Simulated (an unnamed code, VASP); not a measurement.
## AgCl in VASP and in the unnamed code

```
Ag Cl
1.0
     0.00000    2.74542    2.74542
     2.77315   -0.02773    2.77315
     2.77315    2.77315   -0.02773
Ag Cl
1 1
Cartesian
  2.7731 2.7454 2.7454
  0.0000 0.0000 0.0000
```

Change from the starting cell: strain -0.0200 x Voigt [0, 0, 0, 1, 0, 0], atoms carried along.

Alike in both runs: task single point; functional PBE; k mesh 8 × 8 × 8; occupations gaussian, width 0.05 eV; no spin polarisation.

|  | VASP | unnamed code |
| --- | --- | --- |
| version | VASP 6.6.1 | unnamed code |
| potentials or method | VASP PAW PBE potentials, release 64 (Ag, Cl) | scalar-relativistic, plane waves, PAW |
| plane-wave cutoff (eV) | 520 | 420 |
| valence electrons in the cell | 18 | 26 |

|  | VASP | unnamed code | unnamed code less VASP |
| --- | --- | --- | --- |
| gap on the k mesh at the Fermi level (eV) | 0.89 | 0.89 | +0.003 |
| least direct gap on the mesh (eV) | 3.16 | 3.17 | +0.002 |
| pressure (GPa) | 1.5 | 1.6 | +0.15 |
| traceless stress, the component that is largest in VASP (GPa) | 0.11 | 0.11 | -0.001 |

VASP's potentials hold 18 valence electrons a cell and the unnamed code's 26, so a difference there can come from the potentials and not from the codes.

Run times:

- unnamed code: 3.9 s of wall time on 1 thread (processor not recorded), started by `dft run input.yaml --threads 1 --pin off --max-ram 1228MiB --backend cpu --events-out ev --progress --plain --runs-dir out`.

Each time is that of a single run on a shared host, so it is rough. A run may also have computed things that aren't shown. The unnamed code was a development build.
